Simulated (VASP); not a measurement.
# Ge (I4_1/amd) in VASP: notebook

Ge is run at these levels: PBEsol; tasks: single point.

Everything below comes from runs of VASP 6.6.1. Logs are shortened: lines on timing, memory, paths and dates and some standing lists are left out, and cuts for length are marked.

### Step 1. The cell of the first run

Symmetry: I4_1/amd, No. 141, tetragonal system. The conventional cell has a = 3.870 Å, b = 3.870 Å, c = 2.098 Å, α = 90.00°, β = 90.00°, γ = 90.00°. Ge (site symmetry -4m2) has 10 Ge at 2.00 to 2.49 Å within 2.7 Å.

### Step 2. Single point, PBEsol

Contents of INCAR:

```
SYSTEM = Ge
  ALGO = Normal
  EDIFF = 1E-6
  ENCUT = 520
  GGA = PS
  ISIF = 2
  ISMEAR = -1
  LASPH = .TRUE.
  LCHARG = .FALSE.
  LREAL = .FALSE.
  LWAVE = .FALSE.
  NBANDS = 21
  NELM = 80
  PREC = Accurate
  SIGMA = 0.1
```

Contents of KPOINTS:

```
k-points
0
G
  20 20 20
  0 0 0
```

Contents of POSCAR:

```
Ge
1.0
   -1.9350932135      1.9350932135      1.0487539485
    1.9350932135     -1.9350932135      1.0487539485
    1.9350932135      1.9350932135     -1.0487539485
Ge
2
Direct
   -0.3750000000     -0.1250000000     -0.2500000000
    0.3750000000      0.1250000000      0.2500000000
```

Potentials or basis: VASP PAW PBE potentials, release 64 (Ge_d).

The run is started by

```
> cat potpaw_PBE.64/Ge_d/POTCAR > POTCAR
> mpirun -np 1 vasp_std > vasp.out
```

OUTCAR:

```text
SYSTEM = Ge
   EDIFF = 1E-6
   ENCUT = 520
   GGA = PS
   ISIF = 2
   ISMEAR = -1
   LASPH = .TRUE.
   LREAL = .FALSE.
   NELM = 80
   PREC = Accurate

 ion  position               nearest neighbor table
   1  0.625  0.875  0.750-   2 2.00   2 2.00   2 2.00   2 2.00   2 2.49   2 2.49   2 2.49   2 2.49

   2  0.375  0.125  0.250-   1 2.00   1 2.00   1 2.00   1 2.00   1 2.49   1 2.49   1 2.49   1 2.49

  LATTYP: Found a body centered tetragonal cell.
 ALAT       =     3.8701864270
 C/A-ratio  =     0.5419655969

  Lattice vectors:

 A1 = (  -1.9350932135,   1.9350932135,   1.0487539485)
 A2 = (   1.9350932135,  -1.9350932135,   1.0487539485)
 A3 = (   1.9350932135,   1.9350932135,  -1.0487539485)

Analysis of symmetry for initial positions (statically):
=====================================================================
 Subroutine PRICEL returns:
 Original cell was already a primitive cell.

 Routine SETGRP: Setting up the symmetry group for a
 body centered tetragonal supercell.

 Subroutine GETGRP returns: Found 16 space group operations
 (whereof  4 operations were pure point group operations)
 out of a pool of 16 trial point group operations.

The static configuration has the point symmetry C_2h.
 The point group associated with its full space group is D_4h.

Analysis of symmetry for dynamics (positions and initial velocities):
=====================================================================
 Subroutine PRICEL returns:
 Original cell was already a primitive cell.

 Routine SETGRP: Setting up the symmetry group for a
 body centered tetragonal supercell.

 Subroutine GETGRP returns: Found 16 space group operations
 (whereof  4 operations were pure point group operations)
 out of a pool of 16 trial point group operations.

The dynamic configuration has the point symmetry C_2h.
 The point group associated with its full space group is D_4h.

 Subroutine INISYM returns: Found 16 space group operations
 (whereof  4 operations are pure point group operations),
 and found     1 'primitive' translations

----------------------------------------------------------------------------------------

                                     Primitive cell

  volume of cell :      15.7086

  direct lattice vectors                    reciprocal lattice vectors
    -1.935093214  1.935093214  1.048753948     0.000000000  0.258385486  0.476756250
     1.935093214 -1.935093214  1.048753948     0.258385486  0.000000000  0.476756250
     1.935093214  1.935093214 -1.048753948     0.258385486  0.258385486  0.000000000

  length of vectors
[... 75 lines left out ...]
   ICHARG =      2    charge: 1-file 2-atom 10-const
   ISPIN  =      1    spin polarized calculation?
   LNONCOLLINEAR =      F non collinear calculations
   LSORBIT =      F    spin-orbit coupling
   LASPH  =      T    aspherical Exc in radial PAW
   ENCUT  =  520.0 eV  38.22 Ry    6.18 a.u.   5.45  5.45  5.45*2*pi/ulx,y,z
   NELM   =     80;   NELMIN=  2; NELMDL= -5     # of ELM steps
   EDIFF  = 0.1E-05   stopping-criterion for ELM
   LREAL  =      F    real-space projection
   EDIFFG = 0.1E-04   stopping-criterion for IOM
   NSW    =      0    number of steps for IOM
   IBRION =     -1    ionic relax: 0-MD 1-quasi-New 2-CG
   NFREE  =      0    steps in history (QN), initial steepest desc. (CG)
   ISIF   =      2    stress and relaxation
   ISYM   =      2    0-nonsym 1-usesym 2-fastsym
   POTIM  = 0.5000    time-step for ionic-motion
   TEBEG  =    0.0;   TEEND  =   0.0 temperature during run
   PSTRESS=    0.0 pullay stress
   NELECT =      28.0000    total number of electrons
   NUPDOWN=      -1.0000    fix difference up-down
   EMIN   =  10.00;   EMAX   =-10.00  energy-range for DOS
   EFERMI =   0.00;   METHOD = LEGACY
   ISMEAR =    -1;   SIGMA  =   0.10  broadening in eV -4-tet -1-fermi 0-gaus
   EFERMI_NEDOS =   21; number of points for ismear=-14 and -15
   IALGO  =     38    algorithm
   IMIX   =      4    mixing-type and parameters
     AMIX     =   0.40;   BMIX     =  1.00
     AMIX_MAG =   1.60;   BMIX_MAG =  1.00
  volume/ion in A,a.u.               =       7.85        53.00
  Fermi-wavevector in a.u.,A,eV,Ry     =   1.984945  3.751001 53.607021  3.940005
  Thomas-Fermi vector in A             =   3.004195
   LORBIT       =      0    0 simple, 1 ext, 2 COOP (PROOUT), +10 PAW based schemes
   GGA     = PS    functional components
   LHFCALC =     F    Hartree Fock is set to
   AEXX    =    0.0000 exact exchange contribution
   IVDW    =     0    specifies the selected vdW correction
   LEPSILON=     F    determine dielectric tensor
   LRPA    =     F    only Hartree local field effects (RPA)
 non-spin polarized calculation
  energy-cutoff  :      520.00
  volume of cell :       15.71
 maximum number of plane-waves:       439
 NGX is ok and might be reduce to    24

 number of electron      28.0000004 magnetization

 Free energy of the ion-electron system (eV)
  ---------------------------------------------------
  ext. energy  EPLUGINS =         0.00000000
  ---------------------------------------------------
  free energy    TOTEN  =         4.67384408 eV

  energy without entropy =        4.68722523  energy(sigma->0) =        4.68053465

 E-fermi :  21.6369     XC(G=0): -16.6752

 val. band max:       21.6326667458   @ k =  -0.1500  -0.3000   0.0500
 cond. band min:      21.6376644453   @ k =  -0.2000   0.4000   0.2000
 fundamental gap:      0.0049976995
 Fermi energy:        21.6368726430

 k-point     1 :       0.0000    0.0000    0.0000
  band No.  band energies     occupation
      1      -7.0289      2.00000
      2      -6.8872      2.00000
      3      -6.5540      2.00000
      4      -6.5371      2.00000
      5      -5.3716      2.00000
      6      -5.3716      2.00000
[... 565 lines left out ...]
     20      34.2151      0.00000
     21      40.0595      0.00000

 [... further k-points ...]
[... 5 lines left out ...]
  --------------------------------------------------------------------------------------
  -------------------------------------------------------------------------------------
  Total       46.8466073     46.8466073     46.5450114      0.0000000     -0.0000000      0.0000000
  in kB     4778.0572189   4778.0572189   4747.2963503      0.0000000     -0.0000000      0.0000000
  external PRESSURE =    4767.8035960 kB  Pullay stress =       0.0000000 kB

 VOLUME and BASIS-vectors are now :
 -----------------------------------------------------------------------------
  energy-cutoff  :      520.00
  volume of cell :       15.71
      direct lattice vectors                 reciprocal lattice vectors
    -1.935093214  1.935093214  1.048753948     0.000000000  0.258385486  0.476756250
     1.935093214 -1.935093214  1.048753948     0.258385486  0.000000000  0.476756250
     1.935093214  1.935093214 -1.048753948     0.258385486  0.258385486  0.000000000

 POSITION                                       TOTAL-FORCE (eV/Angst)
 -----------------------------------------------------------------------------------
      1.93509      0.96755      0.78657        -0.000000      0.000000      0.000000
      0.00000      0.96755      0.26219         0.000000     -0.000000     -0.000000
 -----------------------------------------------------------------------------------
    total drift:                               -0.000000      0.000000      0.000000

  FREE ENERGIE OF THE ION-ELECTRON SYSTEM (eV)
  ---------------------------------------------------
  free  energy   TOTEN  =         4.6738440796 eV

  energy  without entropy=        4.6872252258  energy(sigma->0) =        4.68053465
```

It took 2.9 min on 1 thread of Intel Xeon Platinum 8375C at 2.90GHz (Ice Lake), shared host; peak memory 0.28 GiB.

What came out:

* Free energy: 4.6738 eV
* Pressure: 476.8 GPa
* Band gap on the k mesh: zero (bands 14 and 15 overlap by 12.35 eV)

Levels at points of the mesh, in eV from the Fermi level:
| k point | band 11 | band 12 | band 13 | band 14 | band 15 | band 16 | band 17 | band 18 |
| --- | --- | --- | --- | --- | --- | --- | --- | --- |
| (0.00, 0.00, 0.00) | -24.93 | -6.43 | -6.43 | -0.50 | 0.17 | 13.96 | 13.96 | 16.69 |
| (0.50, 0.00, 0.00) | -13.83 | -11.87 | -5.09 | -4.28 | -0.65 | -0.03 | 6.38 | 10.07 |
| (0.50, 0.50, 0.00) | -19.46 | -19.46 | -0.08 | -0.08 | 3.60 | 3.60 | 12.96 | 12.96 |
| (0.50, 0.50, 0.50) | -14.75 | -14.75 | -12.91 | -12.91 | 10.39 | 10.39 | 23.31 | 23.31 |

Caveat: the cell stands under pressure; the PAW data sets were made with another functional, which shifts forces and pressure a little.

### Step 3. Single point, PBEsol

Contents of INCAR:

```
PREC = Accurate
ENCUT = 520
EDIFF = 1E-7
ISMEAR = -1
SIGMA = 0.1
LREAL = F
LASPH = T
NELM = 100
ALGO = Normal
ISIF = 2
LWAVE = F
LCHARG = F
GGA = PS
NBANDS = 21
```

Contents of KPOINTS:

```
Automatic mesh
0
Gamma
  20 20 20
```

Contents of POSCAR:

```
Ge
1.0
   -1.9346802089      1.9346802089      1.0486167091
    1.9346802089     -1.9346802089      1.0486167091
    1.9346802089      1.9346802089     -1.0486167091
Ge
2
Direct
   -0.3750000000     -0.1250000000     -0.2500000000
    0.3750000000      0.1250000000      0.2500000000
```

Potentials or basis: VASP PAW PBE potentials, release 64 (Ge_d).

The run is started by

```
> cat potpaw_PBE.64/Ge_d/POTCAR > POTCAR
> mpirun -np 1 vasp_std > vasp.out
```

Wall time 2.9 min (1 thread of Intel Xeon Platinum 8375C at 2.90GHz (Ice Lake), shared host); peak memory 0.28 GiB.

The run converged. Its results:

```
Free energy            : 4.7000 eV
Pressure               : 477.9 GPa
Band gap on the k mesh : zero (bands 14 and 15 overlap by 12.35 eV)
```

Stress tensor (GPa, compression positive):
```
479.00   0.00   0.00
  0.00 479.00   0.00
  0.00   0.00 475.75
```

Levels at points of the mesh, in eV from the Fermi level:
```tsv
k point	band 12	band 13	band 14	band 15	band 16	band 17
(0.00, 0.00, 0.00)	-6.43	-6.43	-0.49	0.17	13.97	13.97
(0.50, 0.00, 0.00)	-11.88	-5.10	-4.29	-0.65	-0.03	6.38
(0.50, 0.50, 0.00)	-19.46	-0.08	-0.08	3.60	3.60	12.96
(0.50, 0.50, 0.50)	-14.76	-12.92	-12.92	10.39	10.39	23.32
```

Caveat: the cell stands under pressure; the PAW data sets were made with another functional, which shifts forces and pressure a little.
